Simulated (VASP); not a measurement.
The system is Ni3O.

```
CELL_PARAMETERS angstrom
-2.29377 2.29377 2.29377
2.29377 -2.29377 2.29377
2.29377 2.29377 -2.29377
ATOMIC_POSITIONS crystal
Ni 0.00000 0.50000 0.50000
Ni 0.50000 0.00000 0.50000
Ni 0.50000 0.50000 0.00000
O 0.00000 0.00000 0.00000
```

The cell was generated, and may not be a known phase.

- Program: VASP 6.6.1
- Task: relaxation of cell and atoms
- Functional: PBE
- Potentials or basis: VASP PAW PBE potentials, release 64 (Ni, O)
- Cutoff: 600 eV
- k mesh: 6 × 6 × 6
- Occupations: gaussian, width 0.1 eV
- Spin: collinear spin, ferromagnetic start
- Starting moments: [2.0, 2.0, 2.0, 0.0] μB

At the start: pressure -7.6 GPa; volume 12.07 Å³/atom.

Q: How do energy, volume and symmetry change on relaxing?

A: Over 3 steps the energy falls by 19.0 meV/atom and the volume is 11.30 Å³/atom (-6.4 %); space group Im-3m (No. 229, to 0.1 Å) before and after; moment 1.83 μB per cell.

The path:
```csv
step,energy change (eV),largest force (eV/Å),pressure (GPa),volume (Å³)
1,0.0000,0.0000,-7.63,48.27
2,-0.0695,0.0000,2.47,44.37
3,-0.0760,0.0000,0.11,45.21
```

Final structure:
```yaml
crystal:
  lattice:
    - [-2.24414, 2.24414, 2.24414]
    - [2.24414, -2.24414, 2.24414]
    - [2.24414, 2.24414, -2.24414]
  atoms:
    - { symbol: Ni, position: [0.00000, 0.50000, 0.50000] }
    - { symbol: Ni, position: [0.50000, 0.00000, 0.50000] }
    - { symbol: Ni, position: [0.50000, 0.50000, 0.00000] }
    - { symbol: O, position: [0.00000, 0.00000, 0.00000] }
```

The PBE cell relaxation behind this (4 atoms in its input) needed 2.3 min on one MPI rank of Intel Xeon 8481C. The command was `mpirun -np 1 vasp_std > vasp.out`. The host was shared, so the time is rough.
